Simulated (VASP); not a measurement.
# Si (Fd-3m) in VASP: single point with PBE

Aim: the single point of Si with PBE.

Program: VASP 6.6.1. These are calculated values, not measurements. Logs are shortened: lines on timing, memory, paths and dates and some standing lists are left out, and cuts for length are marked.

**1. The cell of the first run**

It takes space group Fd-3m (No. 227, cubic). The conventional cell has a = 5.470 Å, b = 5.470 Å, c = 5.470 Å, α = 90.00°, β = 90.00°, γ = 90.00°. Si (site symmetry -43m) has 4 Si at 2.37 Å within 3.1 Å.

**2. Single point, PBE**

Contents of INCAR:

```
SYSTEM = Si
PREC     = Accurate       ! precision mode
ENCUT    = 500            ! plane-wave cutoff, eV
EDIFF    = 1E-6           ! SCF threshold, eV
ISMEAR   = 1              ! smearing method
SIGMA    = 0.02           ! smearing width, eV
LREAL    = .FALSE.        ! projectors in reciprocal space
LASPH    = .TRUE.         ! aspherical terms in the spheres
NELM     = 120            ! most SCF steps
ALGO     = Normal         ! electronic algorithm
ISIF     = 2              ! what is computed and relaxed
LWAVE    = .FALSE.        ! write WAVECAR
LCHARG   = .FALSE.        ! write CHGCAR
GGA      = PE             ! functional
NBANDS   = 11             ! bands
GGA_COMPAT= .FALSE.
```

Contents of KPOINTS:

```
regular mesh
0
G
  8 8 8
  0 0 0
```

Contents of POSCAR:

```
Si
1.0
    0.0000000000      2.7350468342      2.7350468342
    2.7350468342      0.0000000000      2.7350468342
    2.7350468342      2.7350468342      0.0000000000
Si
2
Direct
    0.7500000000      0.7500000000      0.7500000000
    0.5000000000      0.5000000000      0.5000000000
```

Potentials or basis: VASP PAW PBE potentials, release 64 (Si).

On the command line:

```sh
> cat potpaw_PBE.64/Si/POTCAR > POTCAR
> mpirun -np 1 vasp_std > vasp.out
```

OUTCAR:

```text
SYSTEM = Si
   PREC = Accurate
   ENCUT = 500
   EDIFF = 1E-6
   ISMEAR = 1
   LREAL = .FALSE.
   LASPH = .TRUE.
   NELM = 120
   ISIF = 2
   GGA = PE

 ion  position               nearest neighbor table
   1  0.750  0.750  0.750-   2 2.37   2 2.37   2 2.37   2 2.37
   2  0.500  0.500  0.500-   1 2.37   1 2.37   1 2.37   1 2.37

  LATTYP: Found a face centered cubic cell.
 ALAT       =     5.4700936684

  Lattice vectors:

 A1 = (   0.0000000000,   2.7350468342,   2.7350468342)
 A2 = (   2.7350468342,   0.0000000000,   2.7350468342)
 A3 = (   2.7350468342,   2.7350468342,   0.0000000000)

Analysis of symmetry for initial positions (statically):
=====================================================================
 Subroutine PRICEL returns:
 Original cell was already a primitive cell.

 Routine SETGRP: Setting up the symmetry group for a
 face centered cubic supercell.

 Subroutine GETGRP returns: Found 48 space group operations
 (whereof 24 operations were pure point group operations)
 out of a pool of 48 trial point group operations.

The static configuration has the point symmetry T_d .
 The point group associated with its full space group is O_h .

Analysis of symmetry for dynamics (positions and initial velocities):
=====================================================================
 Subroutine PRICEL returns:
 Original cell was already a primitive cell.

 Routine SETGRP: Setting up the symmetry group for a
 face centered cubic supercell.

 Subroutine GETGRP returns: Found 48 space group operations
 (whereof 24 operations were pure point group operations)
 out of a pool of 48 trial point group operations.

The dynamic configuration has the point symmetry T_d .
 The point group associated with its full space group is O_h .

 Subroutine INISYM returns: Found 48 space group operations
 (whereof 24 operations are pure point group operations),
 and found     1 'primitive' translations

----------------------------------------------------------------------------------------

                                     Primitive cell

  volume of cell :      40.9189

  direct lattice vectors                    reciprocal lattice vectors
     0.000000000  2.735046834  2.735046834    -0.182812226  0.182812226  0.182812226
     2.735046834  0.000000000  2.735046834     0.182812226 -0.182812226  0.182812226
     2.735046834  2.735046834  0.000000000     0.182812226  0.182812226 -0.182812226

  length of vectors
     3.867940327  3.867940327  3.867940327     0.316640064  0.316640064  0.316640064

  position of ions in fractional coordinates (direct lattice)
     0.750000000  0.750000000  0.750000000
     0.500000000  0.500000000  0.500000000

  ion indices of the primitive-cell ions
   primitive index   ion index
                 1           1
                 2           2

----------------------------------------------------------------------------------------

 KPOINTS: regular mesh

Automatic generation of k-mesh.
 Grid dimensions read from file:
 generate k-points for:    8    8    8

 Generating k-lattice:

  Cartesian coordinates                     Fractional coordinates (reciprocal lattice)
    -0.022851528  0.022851528  0.022851528     0.125000000  0.000000000  0.000000000
     0.022851528 -0.022851528  0.022851528     0.000000000  0.125000000  0.000000000
     0.022851528  0.022851528 -0.022851528     0.000000000  0.000000000  0.125000000

  Length of vectors
     0.039580008  0.039580008  0.039580008

  Shift w.r.t. Gamma in fractional coordinates (k-lattice)
     0.000000000  0.000000000  0.000000000

 Subroutine IBZKPT returns following result:
 ===========================================

 Found     29 irreducible k-points:

 Following reciprocal coordinates:
            Coordinates               Weight
  0.000000  0.000000  0.000000      1.000000
  0.125000  0.000000  0.000000      8.000000
  0.250000  0.000000  0.000000      8.000000
  0.375000  0.000000  0.000000      8.000000
  0.500000  0.000000  0.000000      4.000000
  0.125000  0.125000  0.000000      6.000000
[... 16 lines left out ...]
  0.500000  0.250000  0.125000     48.000000
 -0.375000  0.250000  0.125000     24.000000
 [... further k-points ...]
   k-points           NKPTS =     29   k-points in BZ     NKDIM =     29   number of bands    NBANDS=     11
   number of dos      NEDOS =    301   number of ions     NIONS =      2
   total plane-waves  NPLWV =  21952
   dimension x,y,z NGX =    28 NGY =   28 NGZ =   28
   dimension x,y,z NGXF=    56 NGYF=   56 NGZF=   56
   ions per type =               2
   NGX,Y,Z   is equivalent  to a cutoff of  12.03, 12.03, 12.03 a.u.
   NGXF,Y,Z  is equivalent  to a cutoff of  24.07, 24.07, 24.07 a.u.
 SYSTEM =  Si
   PREC   = accura    normal or accurate (medium, high low for compatibility)
   ISTART =      0    job   : 0-new  1-cont  2-samecut
   ICHARG =      2    charge: 1-file 2-atom 10-const
   ISPIN  =      1    spin polarized calculation?
   LNONCOLLINEAR =      F non collinear calculations
   LSORBIT =      F    spin-orbit coupling
   LASPH  =      T    aspherical Exc in radial PAW
   ENCUT  =  500.0 eV  36.75 Ry    6.06 a.u.   7.05  7.05  7.05*2*pi/ulx,y,z
   NELM   =    120;   NELMIN=  2; NELMDL= -5     # of ELM steps
   EDIFF  = 0.1E-05   stopping-criterion for ELM
   LREAL  =      F    real-space projection
   EDIFFG = 0.1E-04   stopping-criterion for IOM
   NSW    =      0    number of steps for IOM
   IBRION =     -1    ionic relax: 0-MD 1-quasi-New 2-CG
   NFREE  =      0    steps in history (QN), initial steepest desc. (CG)
   ISIF   =      2    stress and relaxation
   ISYM   =      2    0-nonsym 1-usesym 2-fastsym
   POTIM  = 0.5000    time-step for ionic-motion
   TEBEG  =    0.0;   TEEND  =   0.0 temperature during run
   PSTRESS=    0.0 pullay stress
   NELECT =       8.0000    total number of electrons
   NUPDOWN=      -1.0000    fix difference up-down
   EMIN   =  10.00;   EMAX   =-10.00  energy-range for DOS
   EFERMI =   0.00;   METHOD = LEGACY
   ISMEAR =     1;   SIGMA  =   0.02  broadening in eV -4-tet -1-fermi 0-gaus
   EFERMI_NEDOS =   21; number of points for ismear=-14 and -15
   IALGO  =     38    algorithm
   IMIX   =      4    mixing-type and parameters
     AMIX     =   0.40;   BMIX     =  1.00
     AMIX_MAG =   1.60;   BMIX_MAG =  1.00
  volume/ion in A,a.u.               =      20.46       138.07
  Fermi-wavevector in a.u.,A,eV,Ry     =   0.950160  1.795542 12.283394  0.902804
  Thomas-Fermi vector in A             =   2.078511
   LORBIT       =      0    0 simple, 1 ext, 2 COOP (PROOUT), +10 PAW based schemes
   GGA     = PE    functional components
   LHFCALC =     F    Hartree Fock is set to
   AEXX    =    0.0000 exact exchange contribution
   IVDW    =     0    specifies the selected vdW correction
   LEPSILON=     F    determine dielectric tensor
   LRPA    =     F    only Hartree local field effects (RPA)
 non-spin polarized calculation
 Methfessel and Paxton  Order N= 1 SIGMA  =   0.02
  energy-cutoff  :      500.00
  volume of cell :       40.92
 maximum number of plane-waves:      1056
   NGX = 15   NGY = 15   NGZ = 15

 number of electron       8.0000000 magnetization

 Free energy of the ion-electron system (eV)
  ---------------------------------------------------
  ext. energy  EPLUGINS =         0.00000000
  ---------------------------------------------------
  free energy    TOTEN  =       -10.84606292 eV

  energy without entropy =      -10.84606292  energy(sigma->0) =      -10.84606292

 E-fermi :   5.7097     XC(G=0):  -9.3237

 val. band max:        5.6098998760   @ k =   0.0000   0.0000   0.0000
 cond. band min:       6.2610696928   @ k =   0.3750   0.3750   0.0000
 fundamental gap:      0.6511698168
 Fermi energy:         5.7097082483

 k-point     1 :       0.0000    0.0000    0.0000
  band No.  band energies     occupation
      1      -6.2000      2.00000
      2       5.6099      2.00000
      3       5.6099      2.00000
      4       5.6099      2.00000
      5       8.1660      0.00000
      6       8.1660      0.00000
      7       8.1660      0.00000
      8       8.7353      0.00000
      9      13.3181      0.00000
     10      13.3181      0.00000
     11      13.4840      0.00000

 k-point     2 :       0.1250    0.0000    0.0000
  band No.  band energies     occupation
      1      -5.9996      2.00000
      2       4.0193      2.00000
      3       5.3277      2.00000
      4       5.3277      2.00000
      5       8.0505      0.00000
      6       8.5812      0.00000
      7       8.5812      0.00000
      8      10.1363      0.00000
      9      12.8455      0.00000
     10      12.8455      0.00000
     11      14.2594      0.00000

 k-point     3 :       0.2500    0.0000    0.0000
  band No.  band energies     occupation
      1      -5.4156      2.00000
      2       1.7249      2.00000
      3       4.8653      2.00000
      4       4.8653      2.00000
      5       7.5665      0.00000
      6       9.0991      0.00000
      7       9.0991      0.00000
      8      12.3549      0.00000
      9      12.7963      0.00000
     10      12.7963      0.00000
     11      14.5369      0.00000

 k-point     4 :       0.3750    0.0000    0.0000
  band No.  band energies     occupation
      1      -4.5417      2.00000
      2      -0.2583      2.00000
      3       4.5427      2.00000
      4       4.5427      2.00000
      5       7.2019      0.00000
      6       9.0626      0.00000
      7       9.0626      0.00000
      8      13.4453      0.00000
      9      14.1472      0.00000
     10      14.1472      0.00000
     11      15.1157      0.00000

 k-point     5 :       0.5000    0.0000    0.0000
  band No.  band energies     occupation
      1      -3.9230      2.00000
      2      -1.2555      2.00000
      3       4.4321      2.00000
      4       4.4321      2.00000
      5       7.0737      0.00000
      6       8.9592      0.00000
      7       8.9592      0.00000
      8      13.3104      0.00000
      9      16.1028      0.00000
     10      16.1028      0.00000
     11      16.7856      0.00000
[... 211 lines left out ...]
 k-point    21 :       0.5000    0.5000    0.0000
  band No.  band energies     occupation
      1      -2.1341      2.00000
      2      -2.1341      2.00000
      3       2.8176      2.00000
      4       2.8176      2.00000
      5       6.3624      0.00000
      6       6.3624      0.00000
      7      15.5399      0.00000
      8      15.5399      0.00000
      9      16.5145      0.00000
     10      16.5145      0.00000
     11      18.0496      0.00000

 k-point    22 :       0.3750    0.2500    0.1250
  band No.  band energies     occupation
      1      -4.8959      2.00000
      2       1.3423      2.00000
      3       2.9597      2.00000
      4       4.2106      2.00000
      5       8.0526      0.00000
      6       9.4342      0.00000
      7       9.8129      0.00000
      8      11.0486      0.00000
      9      13.3202      0.00000
     10      15.7104      0.00000
     11      16.5702      0.00000

 k-point    23 :       0.5000    0.2500    0.1250
  band No.  band energies     occupation
      1      -4.0271      2.00000
      2      -0.1762      2.00000
      3       2.3558      2.00000
      4       3.7236      2.00000
      5       8.4736      0.00000
      6       9.1387      0.00000
      7      10.5861      0.00000
      8      11.4862      0.00000
      9      14.5377      0.00000
     10      15.2331      0.00000
     11      17.5090      0.00000

 k-point    24 :      -0.3750    0.2500    0.1250
  band No.  band energies     occupation
      1      -3.3935      2.00000
      2      -1.0949      2.00000
      3       2.2244      2.00000
      4       3.5008      2.00000
      5       8.6320      0.00000
      6       8.7564      0.00000
      7      11.4545      0.00000
      8      12.6743      0.00000
      9      12.9140      0.00000
     10      16.1152      0.00000
     11      17.1583      0.00000

 [... further k-points ...]

------------------------ aborting loop because EDIFF is reached ----------------------------------------

  FORCE on cell =-STRESS in cart. coord.  units (eV):
  Direction    XX          YY          ZZ          XY          YZ          ZX
  --------------------------------------------------------------------------------------
  -------------------------------------------------------------------------------------
  Total       -0.0165884     -0.0165884     -0.0165884      0.0000000     -0.0000000      0.0000000
  in kB       -0.6495175     -0.6495175     -0.6495175      0.0000000     -0.0000000      0.0000000
  external PRESSURE =      -0.6495175 kB  Pullay stress =       0.0000000 kB

 VOLUME and BASIS-vectors are now :
 -----------------------------------------------------------------------------
  energy-cutoff  :      500.00
  volume of cell :       40.92
      direct lattice vectors                 reciprocal lattice vectors
     0.000000000  2.735046834  2.735046834    -0.182812226  0.182812226  0.182812226
     2.735046834  0.000000000  2.735046834     0.182812226 -0.182812226  0.182812226
     2.735046834  2.735046834  0.000000000     0.182812226  0.182812226 -0.182812226

 POSITION                                       TOTAL-FORCE (eV/Angst)
 -----------------------------------------------------------------------------------
      4.10257      4.10257      4.10257         0.000000      0.000000     -0.000000
      2.73505      2.73505      2.73505        -0.000000     -0.000000      0.000000
 -----------------------------------------------------------------------------------
    total drift:                                0.000000      0.000000     -0.000000

  FREE ENERGIE OF THE ION-ELECTRON SYSTEM (eV)
  ---------------------------------------------------
  free  energy   TOTEN  =       -10.8460629182 eV

  energy  without entropy=      -10.8460629182  energy(sigma->0) =      -10.84606292
```

Wall time 10 s (1 thread of Intel Xeon Platinum 8259CL at 2.50GHz (Skylake/Cascade Lake), shared host); peak memory 0.15 GiB.

What came out:

| Property | Result |
| --- | --- |
| Free energy | -10.8461 eV |
| Pressure | -0.1 GPa |
| Band gap on the k mesh | 0.65 eV (least direct gap 2.56 eV) |

Levels at points of the mesh, in eV from the valence-band top:
| k point | band 1 | band 2 | band 3 | band 4 | band 5 | band 6 | band 7 | band 8 |
| --- | --- | --- | --- | --- | --- | --- | --- | --- |
| (0.00, 0.00, 0.00) | -11.81 | 0.00 | 0.00 | 0.00 | 2.56 | 2.56 | 2.56 | 3.13 |
| (0.50, 0.00, 0.00) | -9.53 | -6.87 | -1.18 | -1.18 | 1.46 | 3.35 | 3.35 | 7.70 |
| (0.50, 0.50, 0.00) | -7.74 | -7.74 | -2.79 | -2.79 | 0.75 | 0.75 | 9.93 | 9.93 |

A k mesh can miss the band edges.
